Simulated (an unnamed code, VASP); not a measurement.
## Two plane-wave programs on CdS

```
Cd S
1.0
     4.20715    0.00000    0.00000
    -2.10357    3.64350    0.00000
     0.00000    0.00000    6.76141
Cd S
2 2
Direct
  0.33333 0.66667 0.00023
  0.66667 0.33333 0.50023
  0.33333 0.66667 0.37677
  0.66667 0.33333 0.87677
```

Change from the starting cell: strained cell.

Alike in both runs: task relaxation of the atoms; functional PBE; k mesh 6 × 6 × 4; occupations gaussian, width 0.02 eV; no spin polarisation.

```csv
,VASP,unnamed code
version,VASP 6.6.1,unnamed code
potentials or method,"VASP PAW PBE potentials, release 64 (Cd, S)","scalar-relativistic, plane waves, PAW"
plane-wave cutoff (eV),450,420
valence electrons in the cell,36,52
```

|  | VASP | unnamed code | unnamed code less VASP |
| --- | --- | --- | --- |
| gap on the k mesh at the Fermi level, each at its own relaxed structure (eV) | 1.14 | 1.14 | -0.002 |

VASP's potentials hold 36 valence electrons a cell and the unnamed code's 52, so a difference there can come from the potentials and not from the codes. The unnamed code's warnings: stress scf threshold loose.

Cost of the runs:

- unnamed code: 2.3 s of wall time on 4 threads of an AMD EPYC 9R45 (Zen 5), started by `dft run input.yaml --threads 4 --pin off --max-ram 10240MiB --backend cpu --events-out ev --progress --plain --runs-dir out`.

Each time is that of a single run on a shared host, so it is rough. The unnamed code's time covers its whole relaxation, of 4 steps. The unnamed code was a development build.
